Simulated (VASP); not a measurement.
# WS2 in VASP: further runs

The runs below take WS2 through vibrations by perturbation theory, dielectric tensor, with PBEsol, LDA.

Everything below comes from runs of VASP 6.6.1. Logs are shortened: lines on timing, memory, paths and dates and some standing lists are left out, and cuts for length are marked.

## Step 1: The cell of the first run

The cell holds a slab with vacuum, 3 atoms: a = 3.184 Å, b = 3.184 Å, c = 16.951 Å, α = 90.00°, β = 90.00°, γ = 120.00°.

## Step 2: Vibrations by perturbation theory, PBEsol

File INCAR:

```
SYSTEM = WS2
PREC = Accurate ; ENCUT = 520
EDIFF = 1E-8 ; ISMEAR = 0
SIGMA = 0.01 ; LREAL = .FALSE.
LASPH = .TRUE. ; NELM = 80
ALGO = Normal ; ISIF = 2
LWAVE = .FALSE. ; LCHARG = .TRUE.
GGA = PS ; IBRION = 8
NSW = 1 ; LEPSILON = .TRUE.
```

File KPOINTS:

```
regular mesh
0
G
  7 7 2
  0 0 0
```

File POSCAR:

```
WS2
1.0
    3.1835163552      0.0000000000      0.0000000000
   -1.5917581776      2.7570060369      0.0000000000
    0.0000000000      0.0000000000     16.9505778900
W S
1 2
Direct
    0.0000000000      0.0000000000      0.0000000000
    0.3333333333      0.6666666667      0.0920005100
    0.3333333333      0.6666666667      0.9079994900
```

Potentials or basis: VASP PAW PBE potentials, release 64 (W_sv, S).

On the command line:

```console
cat potpaw_PBE.64/W_sv/POTCAR potpaw_PBE.64/S/POTCAR > POTCAR
mpirun -np 1 vasp_std > vasp.out
```

OUTCAR:

```text
SYSTEM = WS2
   PREC = Accurate
   ENCUT = 520
   EDIFF = 1E-8
   ISMEAR = 0
   LREAL = .FALSE.
   LASPH = .TRUE.
   NELM = 80
   ISIF = 2
   GGA = PS
   IBRION = 8
   NSW = 1
   LEPSILON = .TRUE.

 ion  position               nearest neighbor table
   1  0.000  0.000  0.000-   2 2.41   3 2.41   2 2.41   3 2.41   2 2.41   3 2.41
   2  0.333  0.667  0.092-   1 2.41   1 2.41   1 2.41
   3  0.333  0.667  0.908-   1 2.41   1 2.41   1 2.41

  LATTYP: Found a hexagonal cell.
 ALAT       =     3.1835163552
 C/A-ratio  =     5.3244827413

  Lattice vectors:

 A1 = (   3.1835163552,   0.0000000000,   0.0000000000)
 A2 = (  -1.5917581776,   2.7570060369,   0.0000000000)
 A3 = (   0.0000000000,   0.0000000000,  16.9505778900)

Analysis of symmetry for initial positions (statically):
=====================================================================
 Subroutine PRICEL returns:
 Original cell was already a primitive cell.

 Routine SETGRP: Setting up the symmetry group for a
 hexagonal supercell.

 Subroutine GETGRP returns: Found 12 space group operations
 (whereof 12 operations were pure point group operations)
 out of a pool of 24 trial point group operations.

The static configuration has the point symmetry D_3h.

Analysis of symmetry for dynamics (positions and initial velocities):
=====================================================================
 Subroutine PRICEL returns:
 Original cell was already a primitive cell.

 Routine SETGRP: Setting up the symmetry group for a
 hexagonal supercell.

 Subroutine GETGRP returns: Found 12 space group operations
 (whereof 12 operations were pure point group operations)
 out of a pool of 24 trial point group operations.

The dynamic configuration has the point symmetry D_3h.

[... 570 lines left out ...]
  --------------------------------------------------------------------------------
  x     0.00000     0.00000    -0.00000     1.20125     0.00000     0.00000
  y     1.20125    -1.20125     0.00000     0.00000     0.00000     0.00000
  z     0.00000     0.00000     0.00000    -0.00000     0.00000     0.00000

 PIEZOELECTRIC TENSOR (including local field effects)  for field in x, y, z        (C/m^2)
          XX          YY          ZZ          XY          YZ          ZX
  --------------------------------------------------------------------------------
  x     0.00000     0.00000    -0.00000     0.12936     0.00000     0.00000
  y     0.12936    -0.12936     0.00000     0.00000     0.00000     0.00000
  z     0.00000     0.00000     0.00000    -0.00000     0.00000     0.00000

 BORN EFFECTIVE CHARGES (including local field effects) (in |e|, cummulative output)
 ---------------------------------------------------------------------------------
 ion    1
    1    -0.54690     0.00000     0.00000
    2     0.00000    -0.54690     0.00000
    3    -0.00000     0.00000    -0.09705
 ion    2
    1     0.27345     0.00000     0.00000
    2    -0.00000     0.27345    -0.00000
    3     0.00000     0.00000     0.04853
 ion    3
    1     0.27345     0.00000     0.00000
    2     0.00000     0.27345     0.00000
    3    -0.00000     0.00000     0.04853

 INTERNAL STRAIN TENSOR FOR ION    3 for displacements in x,y,z  (eV/Angst):
          X           Y           Z          XY          YZ          ZX
  --------------------------------------------------------------------------------
  x     0.00000    -0.00000     0.00000     3.26468    -0.00000    14.52028
  y     3.26468    -3.26468    -0.00000     0.00000    15.80096     0.00000
  z    11.21757    11.21757    31.16507     0.00000    -0.00000     0.00000

 SECOND DERIVATIVES (NOT SYMMETRIZED)
 ------------------------------------
               1X          1Y          1Z          2X          2Y          2Z          3X          3Y          3Z
  1X   -21.199307    0.000000    0.000000   10.599653    0.000000    0.000000   10.599653    0.000000    0.000000
  1Y     0.000000  -21.199306    0.000000    0.000000   10.599653    0.000000    0.000000   10.599653    0.000000
  1Z    -0.000000   -0.000000  -32.304857   -0.000000    0.000000   16.152428   -0.000000    0.000000   16.152428
  2X    10.605639    0.000000    0.000000  -10.273541   -0.000000   -0.000000   -0.332098    0.000000    0.000000
  2Y     0.000000   10.605639    0.000000    0.000000  -10.273541    0.000000   -0.000000   -0.332098    0.000000
  2Z    -0.000000    0.000000   16.155699    0.000000   -0.000000  -18.040820    0.000000    0.000000    1.885120
  3X    10.605639    0.000000    0.000000   -0.332098    0.000000   -0.000000  -10.273541   -0.000000    0.000000
  3Y     0.000000   10.605639   -0.000000   -0.000000   -0.332098    0.000000    0.000000  -10.273541   -0.000000
  3Z     0.000000    0.000000   16.155699    0.000000    0.000000    1.885120   -0.000000   -0.000000  -18.040820

 Eigenvectors and eigenvalues of the dynamical matrix
 ----------------------------------------------------

   1 f  =   12.887186 THz    80.972579 2PiTHz  429.870261 cm-1    53.297096 meV
             X         Y         Z           dx          dy          dz
      0.000000  0.000000  0.000000    -0.000000    0.000000   -0.508504
     -0.000000  1.838004  1.559462     0.000000   -0.000000    0.608861
     -0.000000  1.838004 15.391116     0.000000   -0.000000    0.608861
[... 43 lines left out ...]
   9 f/i=    0.001290 THz     0.008107 2PiTHz    0.043039 cm-1     0.005336 meV
             X         Y         Z           dx          dy          dz
      0.000000  0.000000  0.000000    -0.821335    0.258655    0.000000
     -0.000000  1.838004  1.559462    -0.342916    0.107991    0.000000
     -0.000000  1.838004 15.391116    -0.342916    0.107991    0.000000

--------------------------------------------------------------------------------------------------------

 MACROSCOPIC STATIC DIELECTRIC TENSOR IONIC CONTRIBUTION
 ------------------------------------------------------
           0.017158     0.000000    -0.000000
           0.000000     0.017158     0.000000
          -0.000000     0.000000     0.000355
 ------------------------------------------------------

 ELASTIC MODULI CONTR FROM IONIC RELAXATION (kBar)
 Direction    XX          YY          ZZ          XY          YZ          ZX
 --------------------------------------------------------------------------------
 XX        -155.3903   -116.6416   -377.8846     -0.0000     -0.0000      0.0000
 YY        -116.6416   -155.3903   -377.8846      0.0000     -0.0000      0.0000
 ZZ        -377.8846   -377.8846  -1049.8535      0.0000     -0.0000      0.0000
 XY          -0.0000      0.0000      0.0000    -19.3743     -0.0000      0.0000
 YZ          -0.0000     -0.0000     -0.0000     -0.0000   -540.9146      0.0000
 ZX           0.0000      0.0000      0.0000      0.0000      0.0000   -456.7850
 --------------------------------------------------------------------------------

 PIEZOELECTRIC TENSOR IONIC CONTR  for field in x, y, z        (C/m^2)
          XX          YY          ZZ          XY          YZ          ZX
  --------------------------------------------------------------------------------
  x     0.00000    -0.00000    -0.00000     0.01716     0.00000     0.00000
  y     0.01716    -0.01716     0.00000     0.00000     0.00000     0.00000
  z    -0.00000    -0.00000    -0.00000    -0.00000     0.00000     0.00000
```

OSZICAR:

```text
N       E                     dE             d eps       ncg     rms          rms(c)
DAV:   1     0.170990359714E+03    0.17099E+03   -0.12390E+04   672   0.130E+03
DAV:   2    -0.128665894574E+02   -0.18386E+03   -0.18141E+03   703   0.290E+02
DAV:   3    -0.263636039106E+02   -0.13497E+02   -0.13467E+02   776   0.749E+01
DAV:   4    -0.265787188236E+02   -0.21511E+00   -0.21481E+00   759   0.107E+01
[... 245 lines left out ...]
RMM:  10    -0.152171415033E+00   -0.27454E-05   -0.83852E-08  1047   0.613E-04    0.309E-04
RMM:  11    -0.152172704989E+00   -0.12900E-05   -0.36498E-07   966   0.536E-04    0.150E-04
RMM:  12    -0.152174352928E+00   -0.16479E-05   -0.22891E-07   961   0.271E-04    0.640E-05
RMM:  13    -0.152174921562E+00   -0.56863E-06    0.20392E-07   944   0.166E-04    0.374E-05
RMM:  14    -0.152174793572E+00    0.12799E-06    0.32703E-07   962   0.113E-04    0.216E-05
RMM:  15    -0.152174785269E+00    0.83029E-08    0.54019E-08   998   0.876E-05    0.933E-06
 Linear response finished
```

stdout:

```text
POSCAR found type information on POSCAR W S
 POSCAR found :  2 types and       3 ions
 scaLAPACK will be used
 -----------------------------------------------------------------------------
|                                                                             |
|                                                                             |
[... 47 lines left out ...]
 first order change of Fermi-energy   0.12715E-03
 force on displaced ion       2 direction 1 : -10.274   0.002  -0.001
 Born effective charge ion    2 direction 1 :   0.280   0.001   0.000
 Linear response progress:
 first order change of Fermi-energy  -0.14052E+01
 force on displaced ion       2 direction 3 :  -0.000   0.000 -18.041
 Born effective charge ion    2 direction 3 :   0.000   0.000   0.040
 Born effective charges drift removed
 Linear response finished
```

Wall time 21 min (1 thread of Intel Xeon Platinum 8488C (Sapphire Rapids), shared host); peak memory 0.58 GiB.

Results:

| Property | Result |
| --- | --- |
| Electronic dielectric tensor (diagonal) | 5.51, 5.51, 1.43 |
| Born charges (mean of the diagonal) | W -0.40; S +0.20 e |
| Highest phonon frequency at Γ, LO-TO splitting left out | 430 cm⁻¹ |

Phonon frequencies in cm⁻¹ (negative: imaginary):
```tsv
q point	frequencies
(0.000, 0.000, 0.000)	0 0 0 290 290 348 348 411 430
```

Electronic dielectric tensor:
```
5.51 0.00 0.00
0.00 5.51 0.00
0.00 0.00 1.43
```

Born effective charge tensors (e):
atom 1, W
```
-0.55  0.00  0.00
 0.00 -0.55  0.00
 0.00  0.00 -0.10
```
atom 2, S
```
0.27 0.00 0.00
0.00 0.27 0.00
0.00 0.00 0.05
```
atom 3, S
```
0.27 0.00 0.00
0.00 0.27 0.00
0.00 0.00 0.05
```

Caveat: the cell wasn't relaxed at this level first, which shifts response properties; spin-orbit coupling is left out, which moves the levels of the heavy elements.

## Step 3: Dielectric tensor, LDA

File INCAR:

```
SYSTEM = WS2
ALGO     = Normal         ! electronic algorithm
EDIFF    = 1E-8           ! SCF threshold, eV
ENCUT    = 520            ! plane-wave cutoff, eV
ISIF     = 2              ! what is computed and relaxed
ISMEAR   = 0              ! smearing method
LASPH    = .True.         ! aspherical terms in the spheres
LCHARG   = .False.        ! write CHGCAR
LEPSILON = .True.         ! dielectric tensor by DFPT
LREAL    = .False.        ! projectors in reciprocal space
LWAVE    = .False.        ! write WAVECAR
NELM     = 80             ! most SCF steps
PREC     = Accurate       ! precision mode
SIGMA    = 0.01           ! smearing width, eV
```

File KPOINTS:

```
k-points
0
Gamma
  10 10 2
  0 0 0
```

POSCAR is that of step 2.

Potentials or basis: VASP PAW LDA potentials, release 64 (W_sv, S).

On the command line:

```console
cat potpaw_LDA.64/W_sv/POTCAR potpaw_LDA.64/S/POTCAR > POTCAR
mpirun -np 1 vasp_std > vasp.out
```

OUTCAR:

```text
SYSTEM = WS2
   EDIFF = 1E-8
   ENCUT = 520
   ISIF = 2
   ISMEAR = 0
   LASPH = .True.
   LEPSILON = .True.
   LREAL = .False.
   NELM = 80
   PREC = Accurate

 ion  position               nearest neighbor table
   1  0.000  0.000  0.000-   2 2.41   3 2.41   2 2.41   3 2.41   2 2.41   3 2.41
   2  0.333  0.667  0.092-   1 2.41   1 2.41   1 2.41
   3  0.333  0.667  0.908-   1 2.41   1 2.41   1 2.41

  LATTYP: Found a hexagonal cell.
 ALAT       =     3.1835163552
 C/A-ratio  =     5.3244827413

  Lattice vectors:

 A1 = (   3.1835163552,   0.0000000000,   0.0000000000)
 A2 = (  -1.5917581776,   2.7570060369,   0.0000000000)
 A3 = (   0.0000000000,   0.0000000000,  16.9505778900)

Analysis of symmetry for initial positions (statically):
=====================================================================
 Subroutine PRICEL returns:
 Original cell was already a primitive cell.

 Routine SETGRP: Setting up the symmetry group for a
 hexagonal supercell.

 Subroutine GETGRP returns: Found 12 space group operations
 (whereof 12 operations were pure point group operations)
 out of a pool of 24 trial point group operations.

The static configuration has the point symmetry D_3h.

Analysis of symmetry for dynamics (positions and initial velocities):
=====================================================================
 Subroutine PRICEL returns:
 Original cell was already a primitive cell.

 Routine SETGRP: Setting up the symmetry group for a
 hexagonal supercell.

 Subroutine GETGRP returns: Found 12 space group operations
 (whereof 12 operations were pure point group operations)
 out of a pool of 24 trial point group operations.

The dynamic configuration has the point symmetry D_3h.
[... 665 lines left out ...]
 ------------------------------------------------------
           5.937822    -0.000000     0.000000
           0.000000     5.937822     0.000000
          -0.000000     0.000000     3.547176
 ------------------------------------------------------

 Free energy of the ion-electron system (eV)
  ---------------------------------------------------
  ---------------------------------------------------
  free energy    TOTEN  =        -1.99474989 eV

  energy without entropy =       -1.99474989

------------------------ aborting loop because EDIFF is reached ----------------------------------------

--------------------------------------- Ionic step        2  -------------------------------------------

------------------------ aborting loop because EDIFF is reached ----------------------------------------

--------------------------------------- Ionic step        3  -------------------------------------------

 Free energy of the ion-electron system (eV)
  ---------------------------------------------------
  ---------------------------------------------------
  free energy    TOTEN  =        -0.18569245 eV

  energy without entropy =       -0.18569245

------------------------ aborting loop because EDIFF is reached ----------------------------------------

 PIEZOELECTRIC TENSOR FIELD DIRECTION 3  (e Angst)
 -----------------------------------------------------------------------------
    -0.00000  0.00000 -0.00000           ( -0.00000  0.00000 -0.00000)
     0.00000 -0.00000 -0.00000           (  0.00000 -0.00000 -0.00000)
    -0.00000 -0.00000  0.00000           (  0.00000  0.00000  0.00000)

 PIEZOELECTRIC TENSOR FIELD DIRECTION 3  (C/m^2)
 -----------------------------------------------------------------------------
    -0.00000  0.00000 -0.00000
     0.00000 -0.00000 -0.00000
    -0.00000 -0.00000  0.00000

 MACROSCOPIC STATIC DIELECTRIC TENSOR (including local field effects in DFT)
 ------------------------------------------------------
           5.631036    -0.000000     0.000000
           0.000000     5.631036     0.000000
          -0.000000    -0.000000     1.429566
 ------------------------------------------------------

 PIEZOELECTRIC TENSOR (including local field effects)  for field in x, y, z        (e  Angst)
          XX          YY          ZZ          XY          YZ          ZX
  --------------------------------------------------------------------------------
  x     0.00000     0.00000     0.00000     1.30623     0.00000     0.00000
  y     1.30623    -1.30623     0.00000     0.00000     0.00000     0.00000
  z     0.00000     0.00000     0.00000    -0.00000     0.00000     0.00000

 PIEZOELECTRIC TENSOR (including local field effects)  for field in x, y, z        (C/m^2)
          XX          YY          ZZ          XY          YZ          ZX
  --------------------------------------------------------------------------------
  x     0.00000     0.00000     0.00000     0.14067     0.00000     0.00000
  y     0.14067    -0.14067     0.00000     0.00000     0.00000     0.00000
  z     0.00000     0.00000     0.00000    -0.00000     0.00000     0.00000

 BORN EFFECTIVE CHARGES (including local field effects) (in |e|, cummulative output)
 ---------------------------------------------------------------------------------
 ion    1
    1    -0.58888     0.00000     0.00000
    2    -0.00000    -0.58888     0.00000
    3    -0.00000    -0.00000    -0.09042
 ion    2
    1     0.29444    -0.00000     0.00000
    2     0.00000     0.29444     0.00000
    3     0.00000     0.00000     0.04521
 ion    3
    1     0.29444    -0.00000     0.00000
    2     0.00000     0.29444     0.00000
    3     0.00000     0.00000     0.04521
```

It took 13 min on 1 thread of Intel Xeon Platinum 8488C (Sapphire Rapids), shared host; peak memory 0.68 GiB.

Results:

```
Band gap on the k mesh                  : 1.99 eV, indirect (least direct gap 2.15 eV)
Electronic dielectric tensor (diagonal) : 5.63, 5.63, 1.43
Born charges (mean of the diagonal)     : W -0.42; S +0.21 e
```

Electronic dielectric tensor:
```
5.63 0.00 0.00
0.00 5.63 0.00
0.00 0.00 1.43
```

Born effective charge tensors (e):
atom 1, W
```
-0.59  0.00  0.00
 0.00 -0.59  0.00
 0.00  0.00 -0.09
```
atom 2, S
```
0.29 0.00 0.00
0.00 0.29 0.00
0.00 0.00 0.05
```
atom 3, S
```
0.29 0.00 0.00
0.00 0.29 0.00
0.00 0.00 0.05
```

Caveat: spin-orbit coupling is left out, which moves the levels of the heavy elements.
